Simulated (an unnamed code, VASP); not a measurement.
**Two plane-wave programs on Al3GaN4**

The input POSCAR:

```
Al3GaN4
1.0
    4.7861780897      0.0000000000      0.0000594390
    0.0000000000      2.9687013844      0.0000000000
   -0.0031262050      0.0000000000      5.2751331540
Al Ga N
3 1 4
Direct
    0.5002216619      0.5000000000      0.1672550744
    0.0006683707      0.5000000000      0.8349019373
    0.0010043252      0.0000000000      0.3316444639
    0.4994946877      0.0000000000      0.6662044643
    0.1107069788      0.0000000000      0.6663170124
    0.1226755896      0.5000000000      0.1671322917
    0.6254135998      0.5000000000      0.8406810066
    0.6234137862      0.0000000000      0.3258647496
```

The input INCAR.step1:

```
PREC = Accurate
ENCUT = 520
ISMEAR = 0
SIGMA = 0.05
LREAL = False
LASPH = True
NELM = 80
NBANDS = 31
GGA = PE
ALGO = Normal
EDIFF = 1E-4
LWAVE = True
LCHARG = False
```

File INCAR.step2:

```
PREC = Accurate
ENCUT = 520
EDIFF = 1E-7
ISMEAR = 0
SIGMA = 0.05
LREAL = False
LASPH = True
NELM = 80
ALGO = Normal
ISIF = 2
LWAVE = False
LCHARG = False
METAGGA = R2SCAN
LMIXTAU = True
NBANDS = 31
ISTART = 1
```

KPOINTS

```
regular mesh
0
Gamma
  6 8 4
```

Input for the unnamed code:

```yaml
crystal:
  lattice:
    - [4.7861780897, 0.0, 5.9439e-05]
    - [0.0, 2.9687013844, 0.0]
    - [-0.003126205, 0.0, 5.275133154]
  atoms:
    - { symbol: Al, position: [0.5002216619, 0.5, 0.1672550744] }
    - { symbol: Al, position: [0.0006683707, 0.5, 0.8349019373] }
    - { symbol: Al, position: [0.0010043252, 0.0, 0.3316444639] }
    - { symbol: Ga, position: [0.4994946877, 0.0, 0.6662044643] }
    - { symbol: "N", position: [0.1107069788, 0.0, 0.6663170124] }
    - { symbol: "N", position: [0.1226755896, 0.5, 0.1671322917] }
    - { symbol: "N", position: [0.6254135998, 0.5, 0.8406810066] }
    - { symbol: "N", position: [0.6234137862, 0.0, 0.3258647496] }
basis:
  ecutwfc: 500
kpoints:
  mp_grid: { grid: [6, 8, 4] }
hamiltonian:
  xc: r2scan
scf:
  occupations: { method: gaussian, width: 0.05 }
output:
  forces: true
  stress: true
  eigenvalues: true
```

Change from the starting cell: strain -0.050 along x and y, -0.025 along z, atoms carried along.

Alike in both runs: task single point; functional r2SCAN; k mesh 6 × 8 × 4; occupations gaussian, width 0.05 eV; no spin polarisation.

|  | VASP | unnamed code |
| --- | --- | --- |
| version | VASP 6.6.1 | unnamed code |
| potentials or method | VASP PAW PBE potentials, release 64 (Al, Ga_d, N) | scalar-relativistic, plane waves, PAW |
| plane-wave cutoff (eV) | 520 | 500 |
| valence electrons in the cell | 42 | 42 |

The unnamed code gave:

* gap on the k mesh at the Fermi level (eV): 5.16
* least direct gap on the mesh (eV): 5.16
* pressure (GPa): 34.2
* traceless stress, the component that is largest in VASP (GPa): -8.21
* rms of the force components (eV/Å): 0.293

Problem. Estimate VASP's values.

Solution. gap on the k mesh at the Fermi level (eV): 5.18; least direct gap on the mesh (eV): 5.18; pressure (GPa): 34.5; traceless stress, the component that is largest in VASP (GPa): -8.31; rms of the force components (eV/Å): 0.305.

VASP's potentials were made for PBE, not for r2SCAN. Atom by atom the forces differ by 0.032 eV/Å (rms over components). Both programs put the cell under a high pressure, so it lies far from rest at this level. The functional is the same, so the differences come from potentials, cutoffs and numerics.

Time and hardware:

|  | unnamed code | VASP |
| --- | --- | --- |
| wall time | 17 s | not given |
| run on | 2 threads | 1 core |
| processor | Arm Neoverse V2 | Intel Xeon 6975P-C (Granite Rapids) |
| launch command | `dft run input.yaml --threads 2 --pin off --max-ram 5120MiB --backend cpu --events-out ev --progress --plain --runs-dir out` | `mpirun -np 1 vasp_std > vasp.out` |

Each time is that of a single run on a host shared with other jobs, which can slow it. A run may also have computed things that aren't shown. The unnamed code was a development build.
